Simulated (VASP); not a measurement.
A run of VASP 6.6.1 is set up as follows.

File INCAR:

```
PREC = Accurate
ENCUT = 500
EDIFF = 1E-6
ISMEAR = 0
SIGMA = 0.1
LREAL = False
LASPH = True
NELM = 120
ALGO = Normal
ISIF = 2
LWAVE = False
LCHARG = True
GGA = PE
LELF = True
LVHAR = True
NBANDS = 23
GGA_COMPAT = False
```

KPOINTS

```
regular mesh
0
Gamma
  8 8 8
```

The input POSCAR:

```
SiGe2
1.0
   -1.4631498240      1.4631498240      6.3950515168
    1.4631498240     -1.4631498240      6.3950515168
    1.4631498240      1.4631498240     -6.3950515168
Si Ge
1 2
Direct
    0.0000000000      0.0000000000      0.0000000000
    0.6583317325      0.6583317325      0.0000000000
    0.3416682675      0.3416682675      0.0000000000
```

Potentials or basis: VASP PAW PBE potentials, release 64 (Si, Ge_d).

Launch:

```console
$ cat potpaw_PBE.64/Si/POTCAR potpaw_PBE.64/Ge_d/POTCAR > POTCAR
$ mpirun -np 1 vasp_std > vasp.out
```

Q: Predict the band gap on the k mesh.

A: Zero (bands 16 and 17 overlap by 5.63 eV).

Q: What does it give for the pressure?

A: -0.2 GPa.

Q: Estimate the largest force.

A: 0.009 eV/Å.

Stress tensor (GPa, compression positive):
```
-0.21  0.00  0.00
 0.00 -0.21  0.00
 0.00  0.00 -0.06
```

The PBE single point behind this (3 atoms in its input) took 3.5 min of wall time on one MPI rank of Intel Xeon (Emerald Rapids). The host was shared with other jobs, which can slow a run.
